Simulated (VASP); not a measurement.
Runs of VASP 6.6.1 on Bi. The structure is that of space group Im-3m (No. 229), or close to it. The cells are those of the table. This isn't the form of Bi at room conditions, which is rhombohedral.

```tsv
task	cell	gap on the mesh (eV)	pressure (GPa)
single point	a = 3.247 Å, angles 109.5°, 1 atom	none	15.0
relaxation of cell and atoms	relaxed from a = 3.568 Å, angles 109.5°, 1 atom	none	0.0
single point	a = 3.455 Å, angles 109.5°, 1 atom	none	(a)
relaxation of cell and atoms	relaxed to 15 GPa from a = 3.568 Å, angles 109.5°, 1 atom	none	15.0
single point	a = 3.129 Å, angles 109.5°, 1 atom	none	30.2
```

Alike in all rows: level r2SCAN; potentials or basis VASP PAW PBE potentials, release 64 (Bi_d); no spin polarisation; k mesh 7 × 7 × 7; cutoff (eV) 550; smearing fermi-dirac 0.1 eV.

Q: Fill in the values left out.

A: (a) -0.1.

Caveats: the PAW data sets were made with another functional, which shifts forces and pressure a little; spin-orbit coupling is left out, which moves the levels of the heavy elements; the cell stands under pressure (at least some runs); the cell is relaxed towards a set pressure, so the run minimises the enthalpy, not the energy (at least some runs).

A k mesh can miss the band edges, and the runs leave out spin-orbit coupling on Bi.

A gap of «none» marks levels without a gap at the run's occupations.

Wall times: r2SCAN single point (3 runs), 20 to 39 s each; r2SCAN cell relaxation (2 runs), 7.4 to 8.3 min each. They ran on one MPI rank of Intel Xeon Platinum 8259CL (Skylake/Cascade Lake). Launch command: `mpirun -np 1 vasp_std > vasp.out`. This isn't a like-for-like benchmark. The hosts were shared with other jobs, which can slow a run.
